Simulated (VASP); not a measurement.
# InAs (F-43m) in VASP: notebook, part 2 of 2

VASP 6.6.1. The steps go on from the part before.

### Step 4. Vibrations by perturbation theory, LDA (27.90 Å³/atom)

This run uses another cell than the first one, of 27.90 Å³/atom.

Contents of INCAR:

```
SYSTEM = InAs
  PREC = Accurate
  ENCUT = 520
  EDIFF = 1E-8
  ISMEAR = -1
  SIGMA = 0.1
  LREAL = .FALSE.
  LASPH = .TRUE.
  NELM = 100
  ALGO = Normal
  ISIF = 2
  LWAVE = .FALSE.
  LCHARG = .TRUE.
  NBANDS = 16
  IBRION = 8
  NSW = 1
```

Contents of KPOINTS:

```
Automatic mesh
0
G
  12 12 12
  0 0 0
```

Contents of POSCAR:

```
InAs
1.0
    0.0000000000      3.0329692503      3.0329692503
    3.0329692503      0.0000000000      3.0329692503
    3.0329692503      3.0329692503      0.0000000000
In As
1 1
Direct
    0.0000000000      0.0000000000      0.0000000000
    0.7500000000      0.7500000000      0.7500000000
```

Potentials or basis: VASP PAW LDA potentials, release 64 (In_d, As).

Started as:

```sh
cat potpaw_LDA.64/In_d/POTCAR potpaw_LDA.64/As/POTCAR > POTCAR
mpirun -np 1 vasp_std > vasp.out
```

OUTCAR:

```text
SYSTEM = InAs
   PREC = Accurate
   ENCUT = 520
   EDIFF = 1E-8
   ISMEAR = -1
   LREAL = .FALSE.
   LASPH = .TRUE.
   NELM = 100
   ISIF = 2
   IBRION = 8
   NSW = 1

 ion  position               nearest neighbor table
   1  0.000  0.000  0.000-   2 2.63   2 2.63   2 2.63   2 2.63
   2  0.750  0.750  0.750-   1 2.63   1 2.63   1 2.63   1 2.63

  LATTYP: Found a face centered cubic cell.
 ALAT       =     6.0659385006

  Lattice vectors:

 A1 = (   0.0000000000,   3.0329692503,   3.0329692503)
 A2 = (   3.0329692503,   0.0000000000,   3.0329692503)
 A3 = (   3.0329692503,   3.0329692503,   0.0000000000)

Analysis of symmetry for initial positions (statically):
=====================================================================
 Subroutine PRICEL returns:
 Original cell was already a primitive cell.

 Routine SETGRP: Setting up the symmetry group for a
 face centered cubic supercell.

 Subroutine GETGRP returns: Found 24 space group operations
 (whereof 24 operations were pure point group operations)
 out of a pool of 48 trial point group operations.

The static configuration has the point symmetry T_d .

Analysis of symmetry for dynamics (positions and initial velocities):
=====================================================================
 Subroutine PRICEL returns:
 Original cell was already a primitive cell.

 Routine SETGRP: Setting up the symmetry group for a
 face centered cubic supercell.

 Subroutine GETGRP returns: Found 24 space group operations
 (whereof 24 operations were pure point group operations)
 out of a pool of 48 trial point group operations.

The dynamic configuration has the point symmetry T_d .

 Subroutine INISYM returns: Found 24 space group operations
 (whereof 24 operations are pure point group operations),
 and found     1 'primitive' translations

----------------------------------------------------------------------------------------

                                     Primitive cell

  volume of cell :      55.8000

  direct lattice vectors                    reciprocal lattice vectors
     0.000000000  3.032969250  3.032969250    -0.164854952  0.164854952  0.164854952
     3.032969250  0.000000000  3.032969250     0.164854952 -0.164854952  0.164854952
     3.032969250  3.032969250  0.000000000     0.164854952  0.164854952 -0.164854952

  length of vectors
     4.289266248  4.289266248  4.289266248     0.285537153  0.285537153  0.285537153

  position of ions in fractional coordinates (direct lattice)
     0.000000000  0.000000000  0.000000000
     0.750000000  0.750000000  0.750000000

  ion indices of the primitive-cell ions
   primitive index   ion index
                 1           1
                 2           2
[... 124 lines left out ...]
 cond. band min:       4.9280872213   @ k =   0.0833   0.0000   0.0000
 fundamental gap:      0.6872507711
 Fermi energy:         4.5071963531

 k-point     1 :       0.0000    0.0000    0.0000
  band No.  band energies     occupation
      1     -10.0951      2.00000
      2     -10.0951      2.00000
      3     -10.0951      2.00000
      4      -9.9704      2.00000
      5      -9.9704      2.00000
      6      -7.6132      2.00000
[... 433 lines left out ...]
      3     -10.0521      2.00000
      4      -9.9700      2.00000
      5      -9.9645      2.00000
      6      -6.0141      2.00000
[... 8 lines left out ...]
     15      13.8617      0.00000
     16      14.2264      0.00000

 [... further k-points ...]

------------------------ aborting loop because EDIFF is reached ----------------------------------------

  FORCE on cell =-STRESS in cart. coord.  units (eV):
  Direction    XX          YY          ZZ          XY          YZ          ZX
  --------------------------------------------------------------------------------------
  -------------------------------------------------------------------------------------
  Total       -0.3472401     -0.3472401     -0.3472401      0.0000000      0.0000000     -0.0000000
  in kB       -9.9702581     -9.9702581     -9.9702581      0.0000000      0.0000000     -0.0000000
  external PRESSURE =      -9.9702581 kB  Pullay stress =       0.0000000 kB

 VOLUME and BASIS-vectors are now :
 -----------------------------------------------------------------------------
  energy-cutoff  :      520.00
  volume of cell :       55.80
      direct lattice vectors                 reciprocal lattice vectors
     0.000000000  3.032969250  3.032969250    -0.164854952  0.164854952  0.164854952
     3.032969250  0.000000000  3.032969250     0.164854952 -0.164854952  0.164854952
     3.032969250  3.032969250  0.000000000     0.164854952  0.164854952 -0.164854952

 POSITION                                       TOTAL-FORCE (eV/Angst)
 -----------------------------------------------------------------------------------
      0.00000      0.00000      0.00000        -0.000000      0.000000     -0.000000
      4.54945      4.54945      4.54945         0.000000     -0.000000      0.000000
 -----------------------------------------------------------------------------------
    total drift:                                0.000000      0.000000      0.000000

  FREE ENERGIE OF THE ION-ELECTRON SYSTEM (eV)
  ---------------------------------------------------
  free  energy   TOTEN  =        -9.0274602344 eV

  energy  without entropy=       -9.0266406279  energy(sigma->0) =       -9.02705043

[... ionic steps 2 to 3 ...]

--------------------------------------- Ionic step        4  -------------------------------------------

------------------------ aborting loop because EDIFF is reached ----------------------------------------

[... ionic steps 5 to 6 ...]

--------------------------------------- Ionic step        7  -------------------------------------------

 Free energy of the ion-electron system (eV)
  ---------------------------------------------------
  ---------------------------------------------------
  free energy    TOTEN  =        -0.04612883 eV

  energy without entropy =       -0.04612883

------------------------ aborting loop because EDIFF is reached ----------------------------------------

 INTERNAL STRAIN TENSOR  FOR ION    2  DIRECTION 1   (eV/Angst):
 -----------------------------------------------------------------------------
    -0.00305  0.00000  0.00000
     0.00000  0.00258  7.04588
     0.00000  7.04588  0.00258

 INTERNAL STRAIN TENSOR FOR ION    2 for displacements in x,y,z  (eV/Angst):
          X           Y           Z          XY          YZ          ZX
  --------------------------------------------------------------------------------
  x     0.00000    -0.00000    -0.00000     0.00000     7.04588     0.00000
  y     0.00000     0.00000     0.00000     0.00000     0.00000     7.04588
  z    -0.00000    -0.00000     0.00000     7.04588     0.00000     0.00000

 SECOND DERIVATIVES (NOT SYMMETRIZED)
 ------------------------------------
               1X          1Y          1Z          2X          2Y          2Z
  1X    -7.348338    0.000000    0.000000    7.348338    0.000000    0.000000
  1Y     0.000000   -7.348338    0.000000    0.000000    7.348338    0.000000
  1Z     0.000000    0.000000   -7.348338    0.000000    0.000000    7.348338
  2X     7.370085    0.000000    0.000000   -7.370085    0.000000    0.000000
  2Y     0.000000    7.370085    0.000000    0.000000   -7.370085    0.000000
  2Z     0.000000    0.000000    7.370085    0.000000    0.000000   -7.370085

 Eigenvectors and eigenvalues of the dynamical matrix
 ----------------------------------------------------

   1 f  =    6.299444 THz    39.580574 2PiTHz  210.126832 cm-1    26.052395 meV
             X         Y         Z           dx          dy          dz
      0.000000  0.000000  0.000000     0.618137    0.109813    0.002187
      4.549454  4.549454  4.549454    -0.766355   -0.136144   -0.002711
[... 21 lines left out ...]
   6 f/i=    0.004548 THz     0.028579 2PiTHz    0.151719 cm-1     0.018811 meV
             X         Y         Z           dx          dy          dz
      0.000000  0.000000  0.000000    -0.045686    0.193857   -0.752446
      4.549454  4.549454  4.549454    -0.036850    0.156363   -0.606918

--------------------------------------------------------------------------------------------------------

 ELASTIC MODULI CONTR FROM IONIC RELAXATION (kBar)
 Direction    XX          YY          ZZ          XY          YZ          ZX
 --------------------------------------------------------------------------------
 XX          -0.0000      0.0000      0.0000      0.0000     -0.0000     -0.0000
 YY           0.0000     -0.0000      0.0000      0.0000      0.0000     -0.0000
 ZZ           0.0000      0.0000     -0.0000     -0.0000      0.0000     -0.0000
 XY           0.0000      0.0000     -0.0000   -190.9676     -0.0000      0.0000
 YZ          -0.0000      0.0000      0.0000     -0.0000   -190.9676      0.0000
 ZX          -0.0000     -0.0000     -0.0000      0.0000      0.0000   -190.9676
 --------------------------------------------------------------------------------
```

Run time: 18 min. Hardware: 1 thread of Oxide Virtual Turin-like, shared host; peak memory 0.57 GiB.

What came out:

| Quantity | Value |
| --- | --- |
| Highest phonon frequency at Γ, LO-TO splitting left out | 210 cm⁻¹ |

Phonon frequencies in cm⁻¹ (negative: imaginary):
```
              q point        frequencies
(0.000, 0.000, 0.000)  0 0 0 210 210 210
```

Caveat: spin-orbit coupling is left out, which moves the levels of the heavy elements.
